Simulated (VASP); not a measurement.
Write the native input for VASP 6.6.1 that does the following.

```yaml
Task: single point
Functional: PBE
Potentials_or_basis: VASP PAW PBE potentials, release 64 (Sr_sv, Ga_d)
Cutoff: 520 eV
k_mesh: 8 × 8 × 8
Occupations: gaussian, width 0.05 eV
Spin: no spin polarisation
Dipole_correction: no
Further_INCAR_settings: ALGO = Fast; EDIFF = 1e-07; NBANDS = 32
```

The structure of SrGa3 lies in POSCAR:

```
SrGa3
1.0
    4.5284779453      0.0000000000      0.0000000000
    0.0000000000      4.5284779453      0.0000000000
    0.0000000000      0.0000000000      4.5284779453
Sr Ga
1 3
Direct
    0.0000000000      0.0000000000      0.0000000000
    0.0000000000      0.5000000000      0.5000000000
    0.5000000000      0.5000000000      0.0000000000
    0.5000000000      0.0000000000      0.5441649496
```

This cell differs from its parent crystal: atom 4 (Ga) moved 0.2 Å along z.

The input as run:

INCAR

```
SYSTEM = SrGa3
PREC = Accurate
ENCUT = 520
EDIFF = 1E-7
ISMEAR = 0
SIGMA = 0.05
LREAL = .FALSE.
LASPH = .TRUE.
NELM = 80
ALGO = Fast
ISIF = 2
LWAVE = .FALSE.
LCHARG = .FALSE.
GGA = PE
NBANDS = 32
```

KPOINTS

```
regular mesh
0
G
  8 8 8
  0 0 0
```

Potentials or basis: VASP PAW PBE potentials, release 64 (Sr_sv, Ga_d).

The run is started by

```sh
$ cat potpaw_PBE.64/Sr_sv/POTCAR potpaw_PBE.64/Ga_d/POTCAR > POTCAR
$ mpirun -np 1 vasp_std > vasp.out
```

Results of the run:

- Pressure: 0.4 GPa
- Largest force: 0.563 eV/Å

Caveat: the cell differs from its parent crystal (atom 4 (Ga) moved 0.2 Å along z).

It took 22 min on 1 thread of Oxide Virtual Turin-like Processor, with other jobs on the host, peak memory 0.41 GiB.
